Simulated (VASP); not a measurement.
Crystal: SbAu (zincblende type).

```
Au Sb
1.0
     0.00000    3.11088    3.11088
     3.11088    0.00000    3.11088
     3.11088    3.11088    0.00000
Au Sb
1 1
Direct
  0.00000 0.00000 0.00000
  0.25000 0.25000 0.25000
```

Base run:

| Quantity | Value |
| --- | --- |
| Program | VASP 6.6.1 |
| Functional | PBEsol |
| Potentials or basis | VASP PAW PBE potentials, release 64 (Au, Sb) |
| Cutoff | 520 eV |
| k mesh | 10 × 10 × 10 |
| Occupations | fermi-dirac, width 0.08 eV |
| Spin | no spin polarisation |

Its results: band gap on the k mesh zero (bands 8 and 9 overlap by 3.68 eV); pressure -3.4 GPa.

Question: The run is repeated on the same cell with these changes: functional from PBEsol to r2SCAN. What comes out?

Answer: Band gap on the k mesh zero (bands 8 and 9 overlap by 3.83 eV); pressure -2.4 GPa.

Caveats: the PAW data sets were made with another functional, which shifts forces and pressure a little; spin-orbit coupling is left out, which moves the levels of the heavy elements; the cell stands under tension (at least some runs).

Timing: of two timed runs behind this (inputs of 2 atoms), the shorter needed 64 s of wall time and the longer 3.6 min, on one MPI rank of Intel Xeon 8481C. Launch command: `mpirun -np 1 vasp_std > vasp.out`. The hosts were shared, so the times are rough.
